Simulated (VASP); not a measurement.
# GeSO in VASP: notebook

Runs on GeSO. Level: PBE. Tasks: single point.

Program: VASP 6.6.1. These are calculated values, not measurements. Logs are shortened: lines on timing, memory, paths and dates and some standing lists are left out, and cuts for length are marked.

**1. The cell of the first run**

The cell holds a slab with vacuum, 3 atoms: a = 3.158 Å, b = 3.158 Å, c = 28.653 Å, α = 90.00°, β = 90.00°, γ = 120.00°.

**2. Single point, PBE**

INCAR

```
SYSTEM = GeSO
PREC = Accurate
ENCUT = 520
EDIFF = 1E-6
ISMEAR = 0
SIGMA = 0.01
LREAL = .False.
LASPH = .True.
NELM = 60
ALGO = Normal
ISIF = 2
LWAVE = .False.
LCHARG = .True.
LDIPOL = .True.
IDIPOL = 3
DIPOL = 0.5 0.5 0.314
GGA = PE
LELF = .True.
LVHAR = .True.
LVACPOTAV = .True.
NBANDS = 20
```

KPOINTS

```
regular mesh
0
Gamma
  9 9 1
  0 0 0
```

POSCAR

```
GeSO
1.0
    3.1581423967      0.0000000000      0.0000000000
   -1.5790711983      2.7350315443      0.0000000000
    0.0000000000      0.0000000000     28.6526853976
Ge O S
1 1 1
Direct
    0.0000000000      0.0000000000      0.3200239022
    0.3333333333      0.6666666667      0.3516690180
    0.6666666667      0.3333333333      0.2706271320
```

Potentials or basis: VASP PAW PBE potentials, release 64 (Ge_d, O, S).

Command:

```sh
$ cat potpaw_PBE.64/Ge_d/POTCAR potpaw_PBE.64/O/POTCAR potpaw_PBE.64/S/POTCAR > POTCAR
$ mpirun -np 1 vasp_std > vasp.out
```

OUTCAR:

```text
SYSTEM = GeSO
   PREC = Accurate
   ENCUT = 520
   EDIFF = 1E-6
   ISMEAR = 0
   LREAL = .False.
   LASPH = .True.
   NELM = 60
   ISIF = 2
   GGA = PE

 ion  position               nearest neighbor table
   1  0.000  0.000  0.320-   2 2.04   2 2.04   2 2.04   3 2.31   3 2.31   3 2.31
   2  0.333  0.667  0.352-   1 2.04   1 2.04   1 2.04
   3  0.667  0.333  0.271-   1 2.31   1 2.31   1 2.31

  LATTYP: Found a hexagonal cell.
 ALAT       =     3.1581423967
 C/A-ratio  =     9.0726388486

  Lattice vectors:

 A1 = (   3.1581423967,   0.0000000000,   0.0000000000)
 A2 = (  -1.5790711983,   2.7350315443,   0.0000000000)
 A3 = (   0.0000000000,   0.0000000000,  28.6526853976)

Analysis of symmetry for initial positions (statically):
=====================================================================
 Subroutine PRICEL returns:
 Original cell was already a primitive cell.

 Routine SETGRP: Setting up the symmetry group for a
 hexagonal supercell.

 Subroutine GETGRP returns: Found  6 space group operations
 (whereof  6 operations were pure point group operations)
 out of a pool of 24 trial point group operations.

The static configuration has the point symmetry C_3v.

Analysis of symmetry for dynamics (positions and initial velocities):
=====================================================================
 Subroutine PRICEL returns:
 Original cell was already a primitive cell.

 Routine SETGRP: Setting up the symmetry group for a
 hexagonal supercell.

 Subroutine GETGRP returns: Found  6 space group operations
 (whereof  6 operations were pure point group operations)
 out of a pool of 24 trial point group operations.

The dynamic configuration has the point symmetry C_3v.

 Subroutine INISYM returns: Found  6 space group operations
 (whereof  6 operations are pure point group operations),
 and found     1 'primitive' translations

----------------------------------------------------------------------------------------

                                     Primitive cell

  volume of cell :     247.4910

  direct lattice vectors                    reciprocal lattice vectors
     3.158142397  0.000000000  0.000000000     0.316641834  0.182813248  0.000000000
    -1.579071198  2.735031544  0.000000000     0.000000000  0.365626496  0.000000000
     0.000000000  0.000000000 28.652685398     0.000000000  0.000000000  0.034900743

  length of vectors
[... 72 lines left out ...]
   LREAL  =      F    real-space projection
   EDIFFG = 0.1E-04   stopping-criterion for IOM
   NSW    =      0    number of steps for IOM
   IBRION =     -1    ionic relax: 0-MD 1-quasi-New 2-CG
   NFREE  =      0    steps in history (QN), initial steepest desc. (CG)
   ISIF   =      2    stress and relaxation
   ISYM   =      2    0-nonsym 1-usesym 2-fastsym
   POTIM  = 0.5000    time-step for ionic-motion
   TEBEG  =    0.0;   TEEND  =   0.0 temperature during run
   PSTRESS=    0.0 pullay stress
   NELECT =      26.0000    total number of electrons
   NUPDOWN=      -1.0000    fix difference up-down
   EMIN   =  10.00;   EMAX   =-10.00  energy-range for DOS
   EFERMI =   0.00;   METHOD = LEGACY
   ISMEAR =     0;   SIGMA  =   0.01  broadening in eV -4-tet -1-fermi 0-gaus
   EFERMI_NEDOS =   21; number of points for ismear=-14 and -15
   IALGO  =     38    algorithm
   IMIX   =      4    mixing-type and parameters
     AMIX     =   0.40;   BMIX     =  1.00
     AMIX_MAG =   1.60;   BMIX_MAG =  1.00
  volume/ion in A,a.u.               =      82.50       556.72
  Fermi-wavevector in a.u.,A,eV,Ry     =   0.772466  1.459749  8.118651  0.596704
  Thomas-Fermi vector in A             =   1.874104
   LORBIT       =      0    0 simple, 1 ext, 2 COOP (PROOUT), +10 PAW based schemes
   GGA     = PE    functional components
   LHFCALC =     F    Hartree Fock is set to
   AEXX    =    0.0000 exact exchange contribution
   IVDW    =     0    specifies the selected vdW correction
   LEPSILON=     F    determine dielectric tensor
   LRPA    =     F    only Hartree local field effects (RPA)
 non-spin polarized calculation
 Gauss-broadening in eV      SIGMA  =   0.01
  energy-cutoff  :      520.00
  volume of cell :      247.49
 maximum number of plane-waves:      6698
 NGX is ok and might be reduce to    24
   NGX = 11   NGY = 11   NGZ =107

 number of electron      26.0000002 magnetization

 dipolmoment           0.000000      0.000000      0.036717 electrons x Angstroem

 Free energy of the ion-electron system (eV)
  ---------------------------------------------------
  ext. energy  EPLUGINS =         0.00000000
  ---------------------------------------------------
  free energy    TOTEN  =       -15.33531179 eV

  energy without entropy =      -15.33531179  energy(sigma->0) =      -15.33531179

 E-fermi :  -3.9685     XC(G=0):  -2.2402

 val. band max:       -4.0128633985   @ k =   0.0000   0.0000   0.0000
 cond. band min:      -3.3499916536   @ k =   0.0000   0.0000   0.0000
 fundamental gap:      0.6628717449
 Fermi energy:        -3.9684970841

 k-point     1 :       0.0000    0.0000    0.0000
  band No.  band energies     occupation
      1     -29.2175      2.00000
      2     -29.2140      2.00000
      3     -29.2140      2.00000
      4     -29.1622      2.00000
      5     -29.1622      2.00000
      6     -23.6711      2.00000
[... 265 lines left out ...]
     19       7.0145      0.00000
     20       7.0958      0.00000

------------------------ aborting loop because EDIFF is reached ----------------------------------------

  FORCE on cell =-STRESS in cart. coord.  units (eV):
  Direction    XX          YY          ZZ          XY          YZ          ZX
  --------------------------------------------------------------------------------------
  -------------------------------------------------------------------------------------
  Total        1.3187331      1.3187331      0.9959664      0.0000000     -0.0000000      0.0000000
  in kB        8.5370556      8.5370556      6.4475671      0.0000000     -0.0000000      0.0000000
  external PRESSURE =       7.8405594 kB  Pullay stress =       0.0000000 kB

 VOLUME and BASIS-vectors are now :
 -----------------------------------------------------------------------------
  energy-cutoff  :      520.00
  volume of cell :      247.49
      direct lattice vectors                 reciprocal lattice vectors
     3.158142397  0.000000000  0.000000000     0.316641834  0.182813248  0.000000000
    -1.579071198  2.735031544  0.000000000     0.000000000  0.365626496  0.000000000
     0.000000000  0.000000000 28.652685398     0.000000000  0.000000000  0.034900743

 POSITION                                       TOTAL-FORCE (eV/Angst)
 -----------------------------------------------------------------------------------
      0.00000      0.00000      9.16954         0.000000     -0.000000     -0.020163
     -0.00000      1.82335     10.07626        -0.000000      0.000000      0.458083
      1.57907      0.91168      7.75419        -0.000000      0.000000     -0.437920
 -----------------------------------------------------------------------------------
    total drift:                               -0.000000     -0.000001      0.002266

  FREE ENERGIE OF THE ION-ELECTRON SYSTEM (eV)
  ---------------------------------------------------
  free  energy   TOTEN  =       -15.3353117867 eV

  energy  without entropy=      -15.3353117867  energy(sigma->0) =      -15.33531179

 vacuum level on the upper side and lower side of the slab         2.400         1.630
```

Run time: 67 s. Hardware: 1 thread of Intel Xeon Platinum 8559C (Emerald Rapids), shared host; peak memory 0.37 GiB.

What came out:

* Free energy: -15.3353 eV
* Largest force: 0.458 eV/Å
* Band gap on the k mesh: 0.66 eV

Forces on the atoms (eV/Å):
```
Ge   0.000  0.000 -0.020
O    0.000  0.000  0.458
S    0.000  0.000 -0.438
```

Caveat: semilocal functionals underestimate gaps, and a narrow one can read as zero.

**3. Single point, PBE**

INCAR

```
PREC = Accurate ; ENCUT = 520
EDIFF = 1E-6 ; ISMEAR = 0
SIGMA = 0.01 ; LREAL = False
LASPH = True ; NELM = 80
ALGO = Normal ; ISIF = 2
LWAVE = False ; LCHARG = True
LDIPOL = True ; IDIPOL = 3
DIPOL = 0.5 0.5 0.314 ; GGA = PE
LELF = True ; LVHAR = True
LVACPOTAV = True ; NBANDS = 20
```

KPOINTS

```
regular mesh
0
Gamma
  9 9 1
```

POSCAR is that of step 2.

Potentials or basis: VASP PAW PBE potentials, release 64 (Ge_d, O, S).

Command:

```sh
$ cat potpaw_PBE.64/Ge_d/POTCAR potpaw_PBE.64/O/POTCAR potpaw_PBE.64/S/POTCAR > POTCAR
$ mpirun -np 1 vasp_std > vasp.out
```

It took 66 s on 1 thread of Intel Xeon Platinum 8559C (Emerald Rapids), shared host; peak memory 0.37 GiB.

It converged, with:

```
Free energy            : -15.3353 eV
Largest force          : 0.458 eV/Å
Band gap on the k mesh : 0.66 eV
```

Forces in eV/Å, atoms in the order of the input:
```
Ge   0.000  0.000 -0.020
O    0.000  0.000  0.458
S    0.000  0.000 -0.438
```

Levels at points of the mesh, in eV from the valence-band top:
```tsv
k point	band 10	band 11	band 12	band 13	band 14	band 15	band 16	band 17
(0.00, 0.00, 0.00)	-3.41	-2.16	0.00	0.00	0.66	5.11	5.39	5.86
```

Caveat: semilocal functionals underestimate gaps, and a narrow one can read as zero.
